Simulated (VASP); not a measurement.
Write the native input for VASP 6.6.1 that does the following.

```
Task                   : single point
Functional             : PBE
Potentials or basis    : VASP PAW PBE potentials, release 64 (W_sv, B)
Cutoff                 : 420 eV
k mesh                 : 7 × 7 × 1
Occupations            : fermi-dirac, width 0.1 eV
Spin                   : no spin polarisation
Dipole correction      : yes
Further INCAR settings : ALGO = Normal; EDIFF = 1e-06; NBANDS = 48; NELMDL = -8
```

The structure of B3W2 lies in POSCAR:

```
B3W2
1.0
    3.0200014205      0.0000000000      0.0000000000
   -1.5100007102      2.6153979496      0.0000000000
    0.0000000000      0.0000000000     24.1500000000
W B
4 6
Direct
    0.0000000000      0.0000000000      0.3105590062
    0.0000000000      0.0000000000      0.4368530021
    0.0000000000      0.0000000000      0.5631469979
    0.0000000000      0.0000000000      0.6894409938
    0.3333333333      0.6666666666      0.3737060041
    0.6666666667      0.3333333334      0.3737060041
    0.3333333333      0.6666666666      0.5000000000
    0.6666666667      0.3333333334      0.5000000000
    0.3333333333      0.6666666666      0.6262939959
    0.6666666667      0.3333333334      0.6262939959
```

One way to write it, as run:

INCAR

```
SYSTEM = B3W2
PREC     = Accurate       ! precision mode
ENCUT    = 420            ! plane-wave cutoff, eV
EDIFF    = 1E-6           ! SCF threshold, eV
ISMEAR   = -1             ! smearing method
SIGMA    = 0.1            ! smearing width, eV
LREAL    = .FALSE.        ! projectors in reciprocal space
LASPH    = .TRUE.         ! aspherical terms in the spheres
NELM     = 120            ! most SCF steps
ALGO     = Normal         ! electronic algorithm
ISIF     = 2              ! what is computed and relaxed
LWAVE    = .FALSE.        ! write WAVECAR
LCHARG   = .FALSE.        ! write CHGCAR
LDIPOL   = .TRUE.       
IDIPOL   = 3            
DIPOL    = 0.5 0.5 0.500
GGA      = PE             ! functional
NBANDS   = 48             ! bands
GGA_COMPAT= .FALSE.      
NELMDL   = -8
```

KPOINTS

```
Automatic mesh
0
G
  7 7 1
  0 0 0
```

Potentials or basis: VASP PAW PBE potentials, release 64 (W_sv, B).

Command:

```bash
$ cat potpaw_PBE.64/W_sv/POTCAR potpaw_PBE.64/B/POTCAR > POTCAR
$ mpirun -np 1 vasp_std > vasp.out
```

It gave:

```json
{"Largest force": "1.574 eV/Å", "Band gap on the k mesh": "zero (bands 37 and 38 overlap by 1.63 eV)"}
```

Caveat: spin-orbit coupling is left out, which moves the levels of the heavy elements.

Run time: 2 min on 1 thread of Intel Xeon 8481C (shared host), peak memory 0.26 GiB.
